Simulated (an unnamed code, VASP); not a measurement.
# KAlH5: VASP beside the unnamed code

```
K Al H
1.0
     3.59769    0.00000    0.00000
     0.00000    3.59769    0.00000
     0.00000    0.00000    6.39570
K Al H
1 1 5
Direct
  0.00000 0.00000 0.50000
  0.50000 0.50000 0.00000
  0.00000 0.50000 0.27251
  0.00000 0.50000 0.72749
  0.50000 0.00000 0.27251
  0.50000 0.00000 0.72749
  0.00000 0.00000 0.00000
```

Change from the starting cell: species swapped into the AlAsPt5 type (P4/mmm, No. 123).

Alike in both runs: task relaxation of cell and atoms; functional PBE; k mesh 6 × 6 × 4; occupations gaussian, width 0.1 eV; no spin polarisation.

```csv
,VASP,unnamed code
version,VASP 6.6.1,unnamed code
potentials or method,"VASP PAW PBE potentials, release 64 (K_sv, Al, H), cutoff 600 eV","scalar-relativistic, plane waves, PAW"
valence electrons in the cell,17,17
```

VASP gave:

```
gap on the k mesh at the Fermi level, each at its own relaxed structure (eV)  : none
relaxed volume (Å³/atom)                                                      : 9.21
relaxed length of the cell vector where the two differ most in proportion (Å) : 5.950
```

**Question.** Estimate the unnamed code's values.

**Answer.** gap on the k mesh at the Fermi level, each at its own relaxed structure (eV): none; relaxed volume (Å³/atom): 9.22; relaxed length of the cell vector where the two differ most in proportion (Å): 5.957.

A gap of «none» marks a metal or a gap that the smearing closes.

Noted on VASP's run: the volume moved by over 15 %.

Time and hardware:

- unnamed code: 19 s of wall time on 1 thread of an Arm Neoverse V1, started by `dft run input.yaml --threads 1 --pin off --max-ram 2048MiB --backend cpu --events-out ev --progress --plain --runs-dir out`.

Each run was timed once on a host shared with other jobs, which can slow it. The unnamed code's time covers its whole relaxation, of 7 steps. The unnamed code was a development build.
